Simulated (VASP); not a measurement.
# Ge2Sb2Te5 (P-3m1) in VASP: a series of runs

The runs below take Ge2Sb2Te5 through single point, with PBE.

Everything below comes from runs of VASP 6.6.1. Logs are shortened: lines on timing, memory, paths and dates and some standing lists are left out, and cuts for length are marked.

## Step 1: The cell of the first run

It takes space group P-3m1 (No. 164, trigonal). The conventional cell has a = 4.294 Å, b = 4.294 Å, c = 17.101 Å, α = 90.00°, β = 90.00°, γ = 120.00°. Ge (site symmetry 3m) has 6 Te at 3.00 to 3.04 Å within 3.9 Å. Within 4.0 Å of Sb (site symmetry 3m) lie 6 Te at 3.01 to 3.20 Å. Within 4.0 Å of Te (site symmetry -3m) lie 6 Ge at 3.04 Å. Te (site symmetry 3m) has 3 Ge at 3.00 Å and 3 Sb at 3.20 Å within 3.9 Å. Te (site symmetry 3m) has 3 Sb at 3.01 Å and 3 Te at 3.70 Å within 4.0 Å.

## Step 2: Single point, PBE

Contents of INCAR:

```
SYSTEM = Ge2Sb2Te5
  PREC = Accurate
  ENCUT = 500
  EDIFF = 1E-6
  ISMEAR = -1
  SIGMA = 0.05
  LREAL = .False.
  LASPH = .True.
  NELM = 120
  ALGO = Normal
  ISIF = 2
  LWAVE = .False.
  LCHARG = .False.
  GGA = PE
  NBANDS = 44
  GGA_COMPAT = .False.
```

Contents of KPOINTS:

```
regular mesh
0
Gamma
  5 5 1
  0 0 0
```

Contents of POSCAR:

```
Ge2Sb2Te5
1.0
    4.2940644200      0.0000000000      0.0000000000
   -2.1470322100      3.7187688800      0.0000000000
    0.0000000000      0.0000000000     17.1013460000
Ge Sb Te
2 2 5
Direct
    0.3333333300      0.6666666700      0.8971050000
    0.6666666700      0.3333333300      0.1028950000
    0.0000000000      0.0000000000      0.6799320000
    0.0000000000      0.0000000000      0.3200680000
    0.0000000000      0.0000000000      0.0000000000
    0.6666666700      0.3333333300      0.7984580000
    0.3333333300      0.6666666700      0.2015420000
    0.3333333300      0.6666666700      0.5801080000
    0.6666666700      0.3333333300      0.4198920000
```

Potentials or basis: VASP PAW PBE potentials, release 64 (Ge_d, Sb, Te).

Run with:

```console
> cat potpaw_PBE.64/Ge_d/POTCAR potpaw_PBE.64/Sb/POTCAR potpaw_PBE.64/Te/POTCAR > POTCAR
> mpirun -np 1 vasp_std > vasp.out
```

OUTCAR:

```text
SYSTEM = Ge2Sb2Te5
   PREC = Accurate
   ENCUT = 500
   EDIFF = 1E-6
   ISMEAR = -1
   LREAL = .False.
   LASPH = .True.
   NELM = 120
   ISIF = 2
   GGA = PE

 ion  position               nearest neighbor table
   1  0.333  0.667  0.897-   6 3.00   6 3.00   6 3.00   5 3.04   5 3.04   5 3.04
   2  0.667  0.333  0.103-   7 3.00   7 3.00   7 3.00   5 3.04   5 3.04   5 3.04
   3  0.000  0.000  0.680-   8 3.01   8 3.01   8 3.01   6 3.20   6 3.20   6 3.20
   4  0.000  0.000  0.320-   9 3.01   9 3.01   9 3.01   7 3.20   7 3.20   7 3.20
   5  0.000  0.000  0.000-   1 3.04   2 3.04   2 3.04   1 3.04   2 3.04   1 3.04
   6  0.667  0.333  0.798-   1 3.00   1 3.00   1 3.00   3 3.20   3 3.20   3 3.20
   7  0.333  0.667  0.202-   2 3.00   2 3.00   2 3.00   4 3.20   4 3.20   4 3.20
   8  0.333  0.667  0.580-   3 3.01   3 3.01   3 3.01
   9  0.667  0.333  0.420-   4 3.01   4 3.01   4 3.01

  LATTYP: Found a hexagonal cell.
 ALAT       =     4.2940644200
 C/A-ratio  =     3.9825545980

  Lattice vectors:

 A1 = (   4.2940644200,   0.0000000000,   0.0000000000)
 A2 = (  -2.1470322100,   3.7187688800,   0.0000000000)
 A3 = (   0.0000000000,   0.0000000000,  17.1013460000)

Analysis of symmetry for initial positions (statically):
=====================================================================
 Subroutine PRICEL returns:
 Original cell was already a primitive cell.

 Routine SETGRP: Setting up the symmetry group for a
 hexagonal supercell.

 Subroutine GETGRP returns: Found 12 space group operations
 (whereof 12 operations were pure point group operations)
 out of a pool of 24 trial point group operations.

The static configuration has the point symmetry D_3d.

Analysis of symmetry for dynamics (positions and initial velocities):
=====================================================================
 Subroutine PRICEL returns:
 Original cell was already a primitive cell.

 Routine SETGRP: Setting up the symmetry group for a
 hexagonal supercell.

 Subroutine GETGRP returns: Found 12 space group operations
 (whereof 12 operations were pure point group operations)
 out of a pool of 24 trial point group operations.

The dynamic configuration has the point symmetry D_3d.

 Subroutine INISYM returns: Found 12 space group operations
 (whereof 12 operations are pure point group operations),
 and found     1 'primitive' translations

----------------------------------------------------------------------------------------

                                     Primitive cell

  volume of cell :     273.0851

  direct lattice vectors                    reciprocal lattice vectors
     4.294064420  0.000000000  0.000000000     0.232879599  0.134453099  0.000000000
    -2.147032210  3.718768880  0.000000000     0.000000000  0.268906198  0.000000000
     0.000000000  0.000000000 17.101346000     0.000000000  0.000000000  0.058474929

  length of vectors
     4.294064420  4.294064426 17.101346000     0.268906198  0.268906198  0.058474929

  position of ions in fractional coordinates (direct lattice)
     0.333333330  0.666666670  0.897105000
     0.666666670  0.333333330  0.102895000
     0.000000000  0.000000000  0.679932000
     0.000000000  0.000000000  0.320068000
     0.000000000  0.000000000  0.000000000
     0.666666670  0.333333330  0.798458000
     0.333333330  0.666666670  0.201542000
     0.333333330  0.666666670  0.580108000
     0.666666670  0.333333330  0.419892000

  ion indices of the primitive-cell ions
   primitive index   ion index
                 1           1
                 2           2
                 3           3
                 4           4
                 5           5
                 6           6
                 7           7
                 8           8
                 9           9

----------------------------------------------------------------------------------------

 KPOINTS: regular mesh

Automatic generation of k-mesh.
 Grid dimensions read from file:
 generate k-points for:    5    5    1

 Generating k-lattice:

  Cartesian coordinates                     Fractional coordinates (reciprocal lattice)
     0.046575920  0.026890620  0.000000000     0.200000000 -0.000000000  0.000000000
     0.000000000  0.053781240  0.000000000     0.000000000  0.200000000  0.000000000
     0.000000000  0.000000000  0.058474929     0.000000000  0.000000000  1.000000000

  Length of vectors
     0.053781240  0.053781240  0.058474929

  Shift w.r.t. Gamma in fractional coordinates (k-lattice)
     0.000000000  0.000000000  0.000000000

 Subroutine IBZKPT returns following result:
 ===========================================

 Found      5 irreducible k-points:

 Following reciprocal coordinates:
            Coordinates               Weight
  0.000000  0.000000  0.000000      1.000000
  0.200000  0.000000  0.000000      6.000000
  0.400000 -0.000000  0.000000      6.000000
  0.200000  0.200000  0.000000      6.000000
  0.400000  0.200000  0.000000      6.000000
   k-points           NKPTS =      5   k-points in BZ     NKDIM =      5   number of bands    NBANDS=     44
   number of dos      NEDOS =    301   number of ions     NIONS =      9
   total plane-waves  NPLWV = 129024
   dimension x,y,z NGX =    32 NGY =   32 NGZ =  126
   dimension x,y,z NGXF=    64 NGYF=   64 NGZF=  252
   ions per type =               2   2   5
   NGX,Y,Z   is equivalent  to a cutoff of  12.39, 12.39, 12.25 a.u.
   NGXF,Y,Z  is equivalent  to a cutoff of  24.78, 24.78, 24.50 a.u.
 SYSTEM =  Ge2Sb2Te5
   PREC   = accura    normal or accurate (medium, high low for compatibility)
   ISTART =      0    job   : 0-new  1-cont  2-samecut
   ICHARG =      2    charge: 1-file 2-atom 10-const
   ISPIN  =      1    spin polarized calculation?
   LNONCOLLINEAR =      F non collinear calculations
   LSORBIT =      F    spin-orbit coupling
   LASPH  =      T    aspherical Exc in radial PAW
   ENCUT  =  500.0 eV  36.75 Ry    6.06 a.u.   7.83  7.83 31.18*2*pi/ulx,y,z
   NELM   =    120;   NELMIN=  2; NELMDL= -5     # of ELM steps
   EDIFF  = 0.1E-05   stopping-criterion for ELM
   LREAL  =      F    real-space projection
   EDIFFG = 0.1E-04   stopping-criterion for IOM
   NSW    =      0    number of steps for IOM
   IBRION =     -1    ionic relax: 0-MD 1-quasi-New 2-CG
   NFREE  =      0    steps in history (QN), initial steepest desc. (CG)
   ISIF   =      2    stress and relaxation
   ISYM   =      2    0-nonsym 1-usesym 2-fastsym
   POTIM  = 0.5000    time-step for ionic-motion
   TEBEG  =    0.0;   TEEND  =   0.0 temperature during run
   PSTRESS=    0.0 pullay stress
   NELECT =      68.0000    total number of electrons
   NUPDOWN=      -1.0000    fix difference up-down
   EMIN   =  10.00;   EMAX   =-10.00  energy-range for DOS
   EFERMI =   0.00;   METHOD = LEGACY
   ISMEAR =    -1;   SIGMA  =   0.05  broadening in eV -4-tet -1-fermi 0-gaus
   EFERMI_NEDOS =   21; number of points for ismear=-14 and -15
   IALGO  =     38    algorithm
   IMIX   =      4    mixing-type and parameters
     AMIX     =   0.40;   BMIX     =  1.00
     AMIX_MAG =   1.60;   BMIX_MAG =  1.00
  volume/ion in A,a.u.               =      30.34       204.76
  Fermi-wavevector in a.u.,A,eV,Ry     =   1.029940  1.946304 14.432730  1.060776
  Thomas-Fermi vector in A             =   2.164013
   LORBIT       =      0    0 simple, 1 ext, 2 COOP (PROOUT), +10 PAW based schemes
   GGA     = PE    functional components
   LHFCALC =     F    Hartree Fock is set to
   AEXX    =    0.0000 exact exchange contribution
   IVDW    =     0    specifies the selected vdW correction
   LEPSILON=     F    determine dielectric tensor
   LRPA    =     F    only Hartree local field effects (RPA)
 non-spin polarized calculation
  energy-cutoff  :      500.00
  volume of cell :      273.09
 maximum number of plane-waves:      6944
 NGX is ok and might be reduce to    32

 number of electron      67.9999982 magnetization

 Free energy of the ion-electron system (eV)
  ---------------------------------------------------
  ext. energy  EPLUGINS =         0.00000000
  ---------------------------------------------------
  free energy    TOTEN  =       -34.03255653 eV

  energy without entropy =      -34.02952524  energy(sigma->0) =      -34.03104088

 E-fermi :   6.3391     XC(G=0):  -9.4284

 val. band max:        6.2274304277   @ k =   0.0000   0.0000   0.0000
 cond. band min:       6.4980544215   @ k =   0.0000   0.0000   0.0000
 fundamental gap:      0.2706239938
 Fermi energy:         6.3390707421

 k-point     1 :       0.0000    0.0000    0.0000
  band No.  band energies     occupation
      1     -18.7538      2.00000
      2     -18.7538      2.00000
      3     -18.7531      2.00000
      4     -18.7531      2.00000
      5     -18.7483      2.00000
      6     -18.7483      2.00000
[... 36 lines left out ...]
     43       7.8682      0.00000
     44       8.9399      0.00000

 k-point     2 :       0.2000    0.0000    0.0000
  band No.  band energies     occupation
      1     -18.7545      2.00000
      2     -18.7536      2.00000
      3     -18.7533      2.00000
      4     -18.7526      2.00000
      5     -18.7485      2.00000
      6     -18.7481      2.00000
[... 36 lines left out ...]
     43       9.1092      0.00000
     44       9.4583      0.00000

 k-point     3 :       0.4000   -0.0000    0.0000
  band No.  band energies     occupation
      1     -18.7557      2.00000
      2     -18.7545      2.00000
      3     -18.7528      2.00000
      4     -18.7519      2.00000
      5     -18.7489      2.00000
      6     -18.7482      2.00000
[... 36 lines left out ...]
     43       9.3908      0.00000
     44       9.6847      0.00000

 k-point     4 :       0.2000    0.2000    0.0000
  band No.  band energies     occupation
      1     -18.7549      2.00000
      2     -18.7543      2.00000
      3     -18.7528      2.00000
      4     -18.7526      2.00000
      5     -18.7484      2.00000
      6     -18.7482      2.00000
[... 36 lines left out ...]
     43       9.6586      0.00000
     44       9.9789      0.00000

 k-point     5 :       0.4000    0.2000    0.0000
  band No.  band energies     occupation
      1     -18.7552      2.00000
      2     -18.7542      2.00000
      3     -18.7534      2.00000
      4     -18.7524      2.00000
      5     -18.7485      2.00000
      6     -18.7480      2.00000
[... 36 lines left out ...]
     43       9.9043      0.00000
     44       9.9641      0.00000

------------------------ aborting loop because EDIFF is reached ----------------------------------------

  FORCE on cell =-STRESS in cart. coord.  units (eV):
  Direction    XX          YY          ZZ          XY          YZ          ZX
  --------------------------------------------------------------------------------------
  -------------------------------------------------------------------------------------
  Total        0.2524510      0.2524510      0.1619499     -0.0000000     -0.0000000      0.0000000
  in kB        1.4811180      1.4811180      0.9501521     -0.0000000     -0.0000000      0.0000000
  external PRESSURE =       1.3041294 kB  Pullay stress =       0.0000000 kB

 VOLUME and BASIS-vectors are now :
 -----------------------------------------------------------------------------
  energy-cutoff  :      500.00
  volume of cell :      273.09
      direct lattice vectors                 reciprocal lattice vectors
     4.294064420  0.000000000  0.000000000     0.232879599  0.134453099  0.000000000
    -2.147032210  3.718768880  0.000000000     0.000000000  0.268906198  0.000000000
     0.000000000  0.000000000 17.101346000     0.000000000  0.000000000  0.058474929

 POSITION                                       TOTAL-FORCE (eV/Angst)
 -----------------------------------------------------------------------------------
     -0.00000      2.47918     15.34170        -0.000000      0.000000      0.048759
      2.14703      1.23959      1.75964         0.000000      0.000000     -0.048759
      0.00000      0.00000     11.62775         0.000000      0.000000      0.044767
      0.00000      0.00000      5.47359         0.000000     -0.000000     -0.044767
      0.00000      0.00000      0.00000         0.000000      0.000000      0.000000
      2.14703      1.23959     13.65471        -0.000000      0.000000      0.088932
     -0.00000      2.47918      3.44664         0.000000      0.000000     -0.088932
     -0.00000      2.47918      9.92063         0.000000      0.000000      0.072317
      2.14703      1.23959      7.18072        -0.000000      0.000000     -0.072317
 -----------------------------------------------------------------------------------
    total drift:                               -0.000000      0.000000      0.000000

  FREE ENERGIE OF THE ION-ELECTRON SYSTEM (eV)
  ---------------------------------------------------
  free  energy   TOTEN  =       -34.0325565266 eV

  energy  without entropy=      -34.0295252388  energy(sigma->0) =      -34.03104088
```

Run time: 2.1 min. Hardware: 1 thread of Intel Xeon (Emerald Rapids), shared host; peak memory 0.37 GiB.

What came out:

* Free energy: -34.0326 eV
* Pressure: 0.1 GPa
* Largest force: 0.089 eV/Å
* Band gap on the k mesh: 0.27 eV

Forces on the atoms (eV/Å):
```
Ge   0.000  0.000  0.049
Ge   0.000  0.000 -0.049
Sb   0.000  0.000  0.045
Sb   0.000  0.000 -0.045
Te   0.000  0.000  0.000
Te   0.000  0.000  0.089
Te   0.000  0.000 -0.089
Te   0.000  0.000  0.072
Te   0.000  0.000 -0.072
```

Caveat: spin-orbit coupling is left out, which moves the levels of the heavy elements. A k mesh can miss the band edges.

## Step 3: Single point, PBE

This run uses another cell than the first one, of 30.58 Å³/atom.

Contents of INCAR:

```
SYSTEM = Ge2Sb2Te5
PREC = Accurate ; ENCUT = 500
EDIFF = 1E-6 ; ISMEAR = -1
SIGMA = 0.05 ; LREAL = .FALSE.
LASPH = .TRUE. ; NELM = 120
ALGO = Normal ; ISIF = 2
LWAVE = .FALSE. ; LCHARG = .TRUE.
GGA = PE ; LELF = .TRUE.
LVHAR = .TRUE. ; NBANDS = 44
GGA_COMPAT = .FALSE.
```

Contents of KPOINTS:

```
Automatic mesh
0
G
  5 5 1
  0 0 0
```

Contents of POSCAR:

```
Ge2Sb2Te5
1.0
    4.3106119733      0.0000000000      0.0000000000
   -2.1553059866      3.7330994747      0.0000000000
    0.0000000000      0.0000000000     17.1013460000
Ge Sb Te
2 2 5
Direct
    0.3333333327      0.6666666673      0.8995887342
    0.6666666673      0.3333333327      0.1004112658
   -0.0000000045      0.0000000045      0.6848421525
    0.0000000045     -0.0000000045      0.3151578475
    0.0000000000      0.0000000000      0.0000000000
    0.6666666649      0.3333333351      0.8030295137
    0.3333333351      0.6666666649      0.1969704863
    0.3333333303      0.6666666697      0.5857575458
    0.6666666697      0.3333333303      0.4142424542
```

Potentials or basis: VASP PAW PBE potentials, release 64 (Ge_d, Sb, Te).

Run with:

```console
> cat potpaw_PBE.64/Ge_d/POTCAR potpaw_PBE.64/Sb/POTCAR potpaw_PBE.64/Te/POTCAR > POTCAR
> mpirun -np 1 vasp_std > vasp.out
```

Wall time 92 s (1 thread of Intel Xeon 8481C, shared host); peak memory 0.38 GiB.

The run converged. Its results:

```yaml
Free_energy: -34.0529 eV
Pressure: 0.1 GPa
Largest_force: 0.013 eV/Å
Band_gap_on_the_k_mesh: 0.37 eV
```

Forces in eV/Å, atoms in the order of the input:
```
Ge   0.000  0.000 -0.005
Ge   0.000  0.000  0.005
Sb   0.000  0.000  0.013
Sb   0.000  0.000 -0.013
Te   0.000  0.000  0.000
Te   0.000  0.000 -0.003
Te   0.000  0.000  0.003
Te   0.000  0.000 -0.006
Te   0.000  0.000  0.006
```

Stress tensor (GPa, compression positive):
```
-0.08  0.00  0.00
 0.00 -0.08  0.00
 0.00  0.00  0.58
```

Levels at points of the mesh, in eV from the valence-band top:
```tsv
k point	band 31	band 32	band 33	band 34	band 35	band 36	band 37	band 38
(0.00, 0.00, 0.00)	-1.22	-1.04	-0.71	0.00	0.37	0.38	0.38	0.99
```

Caveat: spin-orbit coupling is left out, which moves the levels of the heavy elements; this functional lacks dispersion, which binds layers or chains, so the pressure and a relaxed spacing across them are unreliable. A k mesh can miss the band edges.
